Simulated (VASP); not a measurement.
A run of VASP 6.6.1 is set up as follows.

File POSCAR:

```
SnSe2
1.0
    3.9502491198      0.0000000000      0.0000000000
   -1.9751245599      3.4210160890      0.0000000000
    0.0000000000      0.0000000000     30.0650267632
Sn Se
1 2
Direct
    0.0000000000      0.0000000000      0.2993511388
    0.3333333333      0.6666666667      0.3504234630
    0.6666666667      0.3333333333      0.2482788146
```

Contents of INCAR.step1:

```
PREC = Accurate
ENCUT = 400
EDIFF = 1E-5
ISMEAR = 0
SIGMA = 0.01
LREAL = False
LASPH = True
NELM = 120
ALGO = Normal
ISIF = 2
LWAVE = True
LCHARG = False
LDIPOL = True
IDIPOL = 3
DIPOL = 0.5 0.5 0.299
GGA = PE
NBANDS = 20
GGA_COMPAT = False
NELMDL = -8
```

File INCAR.step2:

```
PREC = Accurate
ENCUT = 400
EDIFF = 1E-6
ISMEAR = 0
SIGMA = 0.01
LREAL = False
LASPH = True
NELM = 120
ALGO = Normal
ISIF = 2
LWAVE = False
LCHARG = False
LDIPOL = True
IDIPOL = 3
DIPOL = 0.5 0.5 0.299
GGA = PE
LHFCALC = True
HFSCREEN = 0.2079
PRECFOCK = Normal
ISTART = 1
NBANDS = 20
GGA_COMPAT = False
```

Contents of KPOINTS:

```
regular mesh
0
Gamma
  6 6 1
```

Potentials or basis: VASP PAW PBE potentials, release 64 (Sn_d, Se).

Launch:

```sh
$ cat potpaw_PBE.64/Sn_d/POTCAR potpaw_PBE.64/Se/POTCAR > POTCAR
$ cp INCAR.step1 INCAR
$ mpirun -np 1 vasp_std > vasp.out
$ cp INCAR.step2 INCAR
$ mpirun -np 1 vasp_std > vasp.out
```

Problem. Estimate the band gap on the k mesh.

Solution. 1.59 eV (least direct gap 1.84 eV).

Problem. Estimate the largest force.

Solution. 0.176 eV/Å.

Forces on the atoms (eV/Å):
```
Sn   0.000  0.000  0.000
Se   0.000  0.000 -0.176
Se   0.000  0.000  0.176
```

Caveat: the cell differs from its parent crystal (strain +3.0%); the PAW data sets were made with another functional, which shifts forces and pressure a little; spin-orbit coupling is left out, which moves the levels of the heavy elements.

Cost: the HSE06 single point behind this (3 atoms in its input) took 18 min of wall time on one MPI rank of Intel Xeon Platinum 8375C (Ice Lake). The host was shared with other jobs, which can slow a run.
